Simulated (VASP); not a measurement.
Wanted: the native input for a VASP 6.6.1 run.

```yaml
Task: single point
Functional: LDA
Potentials_or_basis: VASP PAW LDA potentials, release 64 (Hf_pv, O)
Cutoff: 600 eV
k_mesh: 6 × 6 × 4
Occupations: gaussian, width 0.1 eV
Spin: no spin polarisation
Dipole_correction: no
Further_INCAR_settings: ALGO = Normal; EDIFF = 1e-06; NBANDS = 31
```

The structure of HfO2 lies in POSCAR:

```
HfO2
1.0
    3.5580193300      0.0000000000      0.0000000000
    0.0000000000      3.5580193300      0.0000000000
    0.0000000000      0.0000000000      5.1718612100
Hf O
2 4
Direct
    0.5000000000      0.5000000000      0.5000000000
    0.0000000000      0.0000000000      0.0000000000
    0.0000000000      0.5000000000      0.6972078800
    0.5000000000      0.0000000000      0.8027921200
    0.5000000000      0.0000000000      0.3027921200
    0.0000000000      0.5000000000      0.1972078800
```

These files were run (other wordings do the same):

INCAR

```
PREC     = Accurate       # precision mode
ENCUT    = 600            # plane-wave cutoff, eV
EDIFF    = 1E-6           # SCF threshold, eV
ISMEAR   = 0              # smearing method
SIGMA    = 0.1            # smearing width, eV
LREAL    = False          # projectors in reciprocal space
LASPH    = True           # aspherical terms in the spheres
NELM     = 120            # most SCF steps
ALGO     = Normal         # electronic algorithm
ISIF     = 2              # what is computed and relaxed
LWAVE    = False          # write WAVECAR
LCHARG   = False          # write CHGCAR
NBANDS   = 31             # bands
GGA_COMPAT= False
```

KPOINTS

```
Automatic mesh
0
Gamma
  6 6 4
```

Potentials or basis: VASP PAW LDA potentials, release 64 (Hf_pv, O).

Command:

```console
$ cat potpaw_LDA.64/Hf_pv/POTCAR potpaw_LDA.64/O/POTCAR > POTCAR
$ mpirun -np 1 vasp_std > vasp.out
```

It gave:

| Quantity | Value |
| --- | --- |
| Pressure | -7.7 GPa |
| Band gap on the k mesh | 4.55 eV (least direct gap 4.63 eV) |

Caveat: the cell stands under tension; spin-orbit coupling is left out, which moves the levels of the heavy elements.

Run time: 42 s on 1 thread of Intel Xeon 8259CL (shared host), peak memory 0.19 GiB.
